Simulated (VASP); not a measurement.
# ZrSiO (P1) in VASP: single point with PBE

Aim: the single point of ZrSiO with PBE.

Everything below comes from runs of VASP 6.6.1. Logs are shortened: lines on timing, memory, paths and dates and some standing lists are left out, and cuts for length are marked.

## 1. The cell of the first run

The typed cell holds 6 atoms: a = 3.320 Å, b = 3.320 Å, c = 7.352 Å, α = 90.00°, β = 90.00°, γ = 90.00°.

## 2. Single point, PBE (atoms moved at random)

INCAR

```
SYSTEM = ZrSiO
PREC = Accurate
ENCUT = 520
EDIFF = 1E-7
ISMEAR = -1
SIGMA = 0.05
LREAL = .False.
LASPH = .True.
NELM = 80
ALGO = Normal
ISIF = 2
LWAVE = .False.
LCHARG = .True.
GGA = PE
LELF = .True.
LVHAR = .True.
NBANDS = 31
```

KPOINTS

```
regular mesh
0
Gamma
  8 8 4
  0 0 0
```

POSCAR

```
ZrSiO
1.0
    3.3199900000      0.0000000000      0.0000000000
    0.0000000000      3.3199900000      0.0000000000
    0.0000000000      0.0000000000      7.3518450000
Zr Si O
2 2 2
Direct
    0.5093070000      0.0000440000      0.3086730000
    0.0117240000      0.4942030000      0.6876970000
   -0.0120560000      0.0082020000     -0.0037770000
    0.5077190000      0.5064560000      0.0049120000
    0.5091140000     -0.0096020000      0.6145160000
    0.0029400000      0.4933980000      0.3881550000
```

Potentials or basis: VASP PAW PBE potentials, release 64 (Zr_sv, Si, O).

Run with:

```bash
$ cat potpaw_PBE.64/Zr_sv/POTCAR potpaw_PBE.64/Si/POTCAR potpaw_PBE.64/O/POTCAR > POTCAR
$ mpirun -np 1 vasp_std > vasp.out
```

OUTCAR:

```text
SYSTEM = ZrSiO
   PREC = Accurate
   ENCUT = 520
   EDIFF = 1E-7
   ISMEAR = -1
   LREAL = .False.
   LASPH = .True.
   NELM = 80
   ISIF = 2
   GGA = PE

 ion  position               nearest neighbor table
   1  0.509  0.000  0.309-   5 2.25   6 2.39   6 2.42   6 2.42   6 2.45   4 2.77   3 2.79   4 2.80
                             3 2.88   2 3.63   2 3.64   2 3.65   2 3.66
   2  0.012  0.494  0.688-   6 2.20   5 2.39   5 2.41   5 2.41   5 2.42   3 2.78   3 2.84   4 2.86
                             4 2.87   1 3.63   1 3.64   1 3.65   1 3.66
   3  0.988  0.008  0.996-   4 2.30   4 2.31   4 2.39   4 2.40   2 2.78   1 2.79   2 2.84   1 2.88

   4  0.508  0.506  0.005-   3 2.30   3 2.31   3 2.39   3 2.40   1 2.77   1 2.80   2 2.86   2 2.87

   5  0.509  0.990  0.615-   1 2.25   2 2.39   2 2.41   2 2.41   2 2.42
   6  0.003  0.493  0.388-   2 2.20   1 2.39   1 2.42   1 2.42   1 2.45

  LATTYP: Found a simple tetragonal cell.
 ALAT       =     3.3199900000
 C/A-ratio  =     2.2144178145

  Lattice vectors:

 A1 = (   3.3199900000,   0.0000000000,   0.0000000000)
 A2 = (   0.0000000000,   3.3199900000,   0.0000000000)
 A3 = (   0.0000000000,   0.0000000000,   7.3518450000)

Analysis of symmetry for initial positions (statically):
=====================================================================
 Subroutine PRICEL returns:
 Original cell was already a primitive cell.

 Routine SETGRP: Setting up the symmetry group for a
 simple tetragonal supercell.

 Subroutine GETGRP returns: Found  1 space group operations
 (whereof  1 operations were pure point group operations)
 out of a pool of 16 trial point group operations.

The static configuration has the point symmetry C_1 .

Analysis of symmetry for dynamics (positions and initial velocities):
=====================================================================
 Subroutine PRICEL returns:
 Original cell was already a primitive cell.

 Routine SETGRP: Setting up the symmetry group for a
 simple tetragonal supercell.

 Subroutine GETGRP returns: Found  1 space group operations
 (whereof  1 operations were pure point group operations)
 out of a pool of 16 trial point group operations.

The dynamic configuration has the point symmetry C_1 .

 Subroutine INISYM returns: Found  1 space group operations
 (whereof  1 operations are pure point group operations),
 and found     1 'primitive' translations

----------------------------------------------------------------------------------------

                                     Primitive cell

  volume of cell :      81.0345

  direct lattice vectors                    reciprocal lattice vectors
     3.319990000  0.000000000  0.000000000     0.301205727  0.000000000  0.000000000
     0.000000000  3.319990000  0.000000000     0.000000000  0.301205727  0.000000000
     0.000000000  0.000000000  7.351845000     0.000000000  0.000000000  0.136020278

  length of vectors
     3.319990000  3.319990000  7.351845000     0.301205727  0.301205727  0.136020278

  position of ions in fractional coordinates (direct lattice)
     0.509307000  0.000044000  0.308673000
     0.011724000  0.494203000  0.687697000
     0.987944000  0.008202000  0.996223000
     0.507719000  0.506456000  0.004912000
     0.509114000  0.990398000  0.614516000
     0.002940000  0.493398000  0.388155000

  ion indices of the primitive-cell ions
   primitive index   ion index
                 1           1
                 2           2
                 3           3
                 4           4
                 5           5
                 6           6

----------------------------------------------------------------------------------------

 KPOINTS: regular mesh

Automatic generation of k-mesh.
 Grid dimensions read from file:
 generate k-points for:    8    8    4

 Generating k-lattice:

  Cartesian coordinates                     Fractional coordinates (reciprocal lattice)
     0.037650716  0.000000000  0.000000000     0.125000000  0.000000000  0.000000000
     0.000000000  0.037650716  0.000000000     0.000000000  0.125000000  0.000000000
     0.000000000  0.000000000  0.034005069     0.000000000  0.000000000  0.250000000

  Length of vectors
     0.037650716  0.037650716  0.034005069

  Shift w.r.t. Gamma in fractional coordinates (k-lattice)
     0.000000000  0.000000000  0.000000000

 Subroutine IBZKPT returns following result:
 ===========================================

 Found    132 irreducible k-points:

 Following reciprocal coordinates:
            Coordinates               Weight
  0.000000  0.000000  0.000000      1.000000
  0.125000  0.000000  0.000000      2.000000
  0.000000  0.125000  0.000000      2.000000
  0.250000  0.000000  0.000000      2.000000
  0.000000  0.250000  0.000000      2.000000
  0.375000  0.000000  0.000000      2.000000
[... 16 lines left out ...]
 -0.250000  0.250000  0.000000      2.000000
  0.375000  0.250000  0.000000      2.000000
 [... further k-points ...]
   k-points           NKPTS =    132   k-points in BZ     NKDIM =    132   number of bands    NBANDS=     31
   number of dos      NEDOS =    301   number of ions     NIONS =      6
   total plane-waves  NPLWV =  43904
   dimension x,y,z NGX =    28 NGY =   28 NGZ =   56
   dimension x,y,z NGXF=    56 NGYF=   56 NGZF=  112
   ions per type =               2   2   2
   NGX,Y,Z   is equivalent  to a cutoff of  14.02, 14.02, 12.66 a.u.
   NGXF,Y,Z  is equivalent  to a cutoff of  28.04, 28.04, 25.33 a.u.
 SYSTEM =  ZrSiO
   PREC   = accura    normal or accurate (medium, high low for compatibility)
   ISTART =      0    job   : 0-new  1-cont  2-samecut
   ICHARG =      2    charge: 1-file 2-atom 10-const
   ISPIN  =      1    spin polarized calculation?
   LNONCOLLINEAR =      F non collinear calculations
   LSORBIT =      F    spin-orbit coupling
   LASPH  =      T    aspherical Exc in radial PAW
   ENCUT  =  520.0 eV  38.22 Ry    6.18 a.u.   6.17  6.17 13.67*2*pi/ulx,y,z
   NELM   =     80;   NELMIN=  2; NELMDL= -5     # of ELM steps
   EDIFF  = 0.1E-06   stopping-criterion for ELM
   LREAL  =      F    real-space projection
   EDIFFG = 0.1E-05   stopping-criterion for IOM
   NSW    =      0    number of steps for IOM
   IBRION =     -1    ionic relax: 0-MD 1-quasi-New 2-CG
   NFREE  =      0    steps in history (QN), initial steepest desc. (CG)
   ISIF   =      2    stress and relaxation
   ISYM   =      2    0-nonsym 1-usesym 2-fastsym
   POTIM  = 0.5000    time-step for ionic-motion
   TEBEG  =    0.0;   TEEND  =   0.0 temperature during run
   PSTRESS=    0.0 pullay stress
   NELECT =      44.0000    total number of electrons
   NUPDOWN=      -1.0000    fix difference up-down
   EMIN   =  10.00;   EMAX   =-10.00  energy-range for DOS
   EFERMI =   0.00;   METHOD = LEGACY
   ISMEAR =    -1;   SIGMA  =   0.05  broadening in eV -4-tet -1-fermi 0-gaus
   EFERMI_NEDOS =   21; number of points for ismear=-14 and -15
   IALGO  =     38    algorithm
   IMIX   =      4    mixing-type and parameters
     AMIX     =   0.40;   BMIX     =  1.00
     AMIX_MAG =   1.60;   BMIX_MAG =  1.00
  volume/ion in A,a.u.               =      13.51        91.14
  Fermi-wavevector in a.u.,A,eV,Ry     =   1.335577  2.523875 24.269627  1.783767
  Thomas-Fermi vector in A             =   2.464271
   LORBIT       =      0    0 simple, 1 ext, 2 COOP (PROOUT), +10 PAW based schemes
   GGA     = PE    functional components
[... 5 lines left out ...]
 non-spin polarized calculation
  energy-cutoff  :      520.00
  volume of cell :       81.03
 maximum number of plane-waves:      2216
 NGX is ok and might be reduce to    28
   NGX = 13   NGY = 13   NGZ = 27

 number of electron      43.9999997 magnetization

 Free energy of the ion-electron system (eV)
  ---------------------------------------------------
  ext. energy  EPLUGINS =         0.00000000
  ---------------------------------------------------
  free energy    TOTEN  =       -48.53418956 eV

  energy without entropy =      -48.52631443  energy(sigma->0) =      -48.53025199

 E-fermi :  10.6404     XC(G=0): -11.6466

 val. band max:       10.6105076480   @ k =   0.0000   0.0000   0.0000
 cond. band min:      10.6488548508   @ k =   0.0000   0.5000   0.5000
 fundamental gap:      0.0383472028
 Fermi energy:        10.6404466404

 k-point     1 :       0.0000    0.0000    0.0000
  band No.  band energies     occupation
      1     -39.5959      2.00000
      2     -39.5522      2.00000
      3     -17.8885      2.00000
      4     -17.5803      2.00000
      5     -17.4504      2.00000
      6     -17.4463      2.00000
[... 23 lines left out ...]
     30      13.5716      0.00000
     31      13.6493      0.00000

 k-point     2 :       0.1250    0.0000    0.0000
  band No.  band energies     occupation
      1     -39.5906      2.00000
      2     -39.5479      2.00000
      3     -17.8777      2.00000
      4     -17.6022      2.00000
      5     -17.5039      2.00000
      6     -17.4547      2.00000
[... 23 lines left out ...]
     30      13.4852      0.00000
     31      13.8720      0.00000

 k-point     3 :       0.0000    0.1250    0.0000
  band No.  band energies     occupation
      1     -39.5906      2.00000
      2     -39.5479      2.00000
      3     -17.8773      2.00000
      4     -17.6018      2.00000
      5     -17.5003      2.00000
      6     -17.4526      2.00000
[... 23 lines left out ...]
     30      13.4392      0.00000
     31      13.8938      0.00000

 k-point     4 :       0.2500    0.0000    0.0000
  band No.  band energies     occupation
      1     -39.5778      2.00000
      2     -39.5376      2.00000
      3     -17.8680      2.00000
      4     -17.7319      2.00000
      5     -17.5953      2.00000
      6     -17.5495      2.00000
[... 635 lines left out ...]
     30      13.8774      0.00000
     31      14.3725      0.00000

 k-point    23 :      -0.2500    0.2500    0.0000
  band No.  band energies     occupation
      1     -39.5609      2.00000
      2     -39.5226      2.00000
      3     -17.8227      2.00000
      4     -17.7019      2.00000
      5     -17.6284      2.00000
      6     -17.5848      2.00000
[... 23 lines left out ...]
     30      13.8727      0.00000
     31      14.3713      0.00000

 k-point    24 :       0.3750    0.2500    0.0000
  band No.  band energies     occupation
      1     -39.5489      2.00000
      2     -39.5120      2.00000
      3     -17.8463      2.00000
      4     -17.8091      2.00000
      5     -17.6380      2.00000
      6     -17.6174      2.00000
[... 23 lines left out ...]
     30      14.1250      0.00000
     31      14.3619      0.00000

 [... further k-points ...]

------------------------ aborting loop because EDIFF is reached ----------------------------------------

  FORCE on cell =-STRESS in cart. coord.  units (eV):
  Direction    XX          YY          ZZ          XY          YZ          ZX
  --------------------------------------------------------------------------------------
  -------------------------------------------------------------------------------------
  Total       -0.5817718     -0.4832685     -1.1316909     -0.0113334     -0.0926694     -0.0947544
  in kB      -11.5025301     -9.5549664    -22.3752816     -0.2240796     -1.8322166     -1.8734415
  external PRESSURE =     -14.4775927 kB  Pullay stress =       0.0000000 kB

 VOLUME and BASIS-vectors are now :
 -----------------------------------------------------------------------------
  energy-cutoff  :      520.00
  volume of cell :       81.03
      direct lattice vectors                 reciprocal lattice vectors
     3.319990000  0.000000000  0.000000000     0.301205727  0.000000000  0.000000000
     0.000000000  3.319990000  0.000000000     0.000000000  0.301205727  0.000000000
     0.000000000  0.000000000  7.351845000     0.000000000  0.000000000  0.136020278

 POSITION                                       TOTAL-FORCE (eV/Angst)
 -----------------------------------------------------------------------------------
      1.69089      0.00015      2.26932        -0.181006      0.009772     -0.008378
      0.03892      1.64075      5.05584        -0.137496      0.146883      0.459044
      3.27996      0.02723      7.32408         0.914818     -0.204660      0.152550
      1.68562      1.68143      0.03611        -0.652912     -0.047330     -0.318000
      1.69025      3.28811      4.51783        -0.051810      0.077146     -0.430827
      0.00976      1.63808      2.85366         0.108406      0.018189      0.145611
 -----------------------------------------------------------------------------------
    total drift:                               -0.000069     -0.000029     -0.000260

  FREE ENERGIE OF THE ION-ELECTRON SYSTEM (eV)
  ---------------------------------------------------
  free  energy   TOTEN  =       -48.5341895556 eV

  energy  without entropy=      -48.5263144269  energy(sigma->0) =      -48.53025199
```

Wall time 9.3 min (1 thread of Intel Xeon 8259CL, shared host); peak memory 0.41 GiB.

What came out:

| Property | Result |
| --- | --- |
| Free energy | -48.5342 eV |
| Pressure | -1.4 GPa |
| Largest force | 0.950 eV/Å |
| Band gap on the k mesh | zero (bands 22 and 23 overlap by 0.10 eV) |

Forces in eV/Å, atoms in the order of the input:
```
Zr  -0.181  0.010 -0.008
Zr  -0.137  0.147  0.459
Si   0.915 -0.205  0.153
Si  -0.653 -0.047 -0.318
O   -0.052  0.077 -0.431
O    0.108  0.018  0.146
```

Caveat: the cell differs from its parent crystal (atoms moved at random).
